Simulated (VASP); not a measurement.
Write the native input for VASP 6.6.1 that does the following.

- Task: single point
- Functional: revPBE
- Potentials or basis: VASP PAW PBE potentials, release 64 (Fe)
- Cutoff: 520 eV
- k mesh: 11 × 11 × 14
- Occupations: fermi-dirac, width 0.1 eV
- Spin: no spin polarisation
- Dipole correction: no
- Further INCAR settings: ALGO = Normal; EDIFF = 1e-06; NBANDS = 19

The structure of Fe lies in POSCAR:

```
Fe
1.0
    3.7168795228      0.0000000000      0.0000000000
   -1.8584397614      3.2189120896      0.0000000000
    0.0000000000      0.0000000000      2.3361906625
Fe
3
Direct
    0.0000000000      0.0000000000      0.0000000000
    0.3333333333      0.6666666667      0.5000000000
    0.6666666667      0.3333333333      0.5000000000
```

This isn't the form of Fe at room conditions, which is bcc.

The input as run:

INCAR

```
PREC = Accurate ; ENCUT = 520
EDIFF = 1E-6 ; ISMEAR = -1
SIGMA = 0.1 ; LREAL = F
LASPH = T ; NELM = 60
ALGO = Normal ; ISIF = 2
LWAVE = F ; LCHARG = T
GGA = RE ; LELF = T
LVHAR = T ; NBANDS = 19
```

KPOINTS

```
Automatic mesh
0
Gamma
  11 11 14
```

Potentials or basis: VASP PAW PBE potentials, release 64 (Fe).

Run with:

```sh
$ cat potpaw_PBE.64/Fe/POTCAR > POTCAR
$ mpirun -np 1 vasp_std > vasp.out
```

It gave:

| Item | Value |
| --- | --- |
| Pressure | 43.4 GPa |
| Band gap on the k mesh | zero (bands 12 and 13 overlap by 1.75 eV) |

Caveat: the cell stands under pressure; the PAW data sets were made with another functional, which shifts forces and pressure a little; the run has no spin polarisation.

Run time: 99 s on 1 thread of Intel Xeon 8259CL, with other jobs on the host, peak memory 0.18 GiB.
